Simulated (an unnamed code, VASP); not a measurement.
## Two plane-wave programs on Ta2H

POSCAR

```
Ta2H
1.0
    1.7204951073     -2.3714690318      0.0000000000
    1.7204951073      2.3714690318      0.0000000000
    0.0000000000      0.0000000000      4.7585693900
Ta H
2 1
Direct
    0.0000000000      0.5000000000      0.2645697700
    0.5000000000      0.0000000000      0.7354302300
    0.0000000000      0.0000000000      0.0000000000
```

The input INCAR.step1:

```
SYSTEM = Ta2H
ALGO = Normal
EDIFF = 1E-4
ENCUT = 520
GGA = PE
ISMEAR = -1
LASPH = .True.
LCHARG = .False.
LREAL = .False.
LWAVE = .True.
NBANDS = 18
NELM = 100
PREC = Accurate
SIGMA = 0.03
```

Contents of INCAR.step2:

```
SYSTEM = Ta2H
ALGO = Normal
EDIFF = 1E-8
ENCUT = 520
ISIF = 2
ISMEAR = -1
ISTART = 1
LASPH = .True.
LCHARG = .False.
LEFG = .True.
LMIXTAU = .True.
LREAL = .False.
LWAVE = .False.
METAGGA = R2SCAN
NBANDS = 18
NELM = 100
PREC = Accurate
SIGMA = 0.03
```

Contents of KPOINTS:

```
k-points
0
Gamma
  15 15 9
  0 0 0
```

Input for the unnamed code:

```yaml
crystal:
  lattice:
    - [1.7204951073, -2.3714690318, 0.0]
    - [1.7204951073, 2.3714690318, 0.0]
    - [0.0, 0.0, 4.75856939]
  atoms:
    - { symbol: Ta, position: [0.0, 0.5, 0.26456977] }
    - { symbol: Ta, position: [0.5, 0.0, 0.73543023] }
    - { symbol: H, position: [0.0, 0.0, 0.0] }
kpoints:
  mp_grid: { grid: [15, 15, 9] }
  band_path:
    path:
      - [0.0, 0.0, 0.0]
      - [-0.5, 0.5, 0.0]
      - [-0.3815866944, 0.6184133056, 0.0]
      - [0.3815866944, 0.3815866944, 0.0]
      - [0.0, 0.0, 0.0]
      - [0.0, 0.0, 0.5]
      - [0.3815866944, 0.3815866944, 0.5]
      - [-0.3815866944, 0.6184133056, 0.5]
      - [-0.5, 0.5, 0.5]
    npoints: 8
scf:
  occupations: { method: fermi_dirac, width: 0.03 }
hamiltonian:
  xc: r2scan
  pseudopotentials: { kind: paw }
output:
  forces: true
  stress: true
  eigenvalues: true
  efg: { contact_densities: true }
  populations: true
  bader: true
  dos: { projected: true, de: 0.2, e_range: [-14, 8] }
```

Alike in both runs: task electric field gradients; functional r2SCAN; k mesh 15 × 15 × 9; occupations fermi-dirac, width 0.03 eV; no spin polarisation.

|  | VASP | unnamed code |
| --- | --- | --- |
| version | VASP 6.6.1 | unnamed code |
| potentials or method | VASP PAW PBE potentials, release 64 (Ta_pv, H) | PAW with the unnamed code's default frozen-core files, scalar-relativistic |
| plane-wave cutoff (eV) | 520 | 500 |
| valence electrons in the cell | 23 | 27 |

|  | VASP | unnamed code | unnamed code less VASP |
| --- | --- | --- | --- |
| pressure (GPa) | -0.1 | -0.7 | -0.59 |
| traceless stress, the component that is largest in VASP (GPa) | 0.45 | 0.44 | -0.007 |
| rms of the force components (eV/Å) | 0.024 | 0.032 | +0.0082 |
| size of Vzz on the site where it differs most (V/Å²) | 92.0 | 87.6 | -4.45 |

VASP's potentials were made for PBE, not for r2SCAN. Atom by atom the forces differ by 0.008 eV/Å (rms over components). With one functional, cell and mesh, what is left measures potentials, basis and numerics. VASP's potentials hold 23 valence electrons a cell and the unnamed code's 27, so a difference there can come from the potentials and not from the codes.

Neither program's run includes spin-orbit coupling.
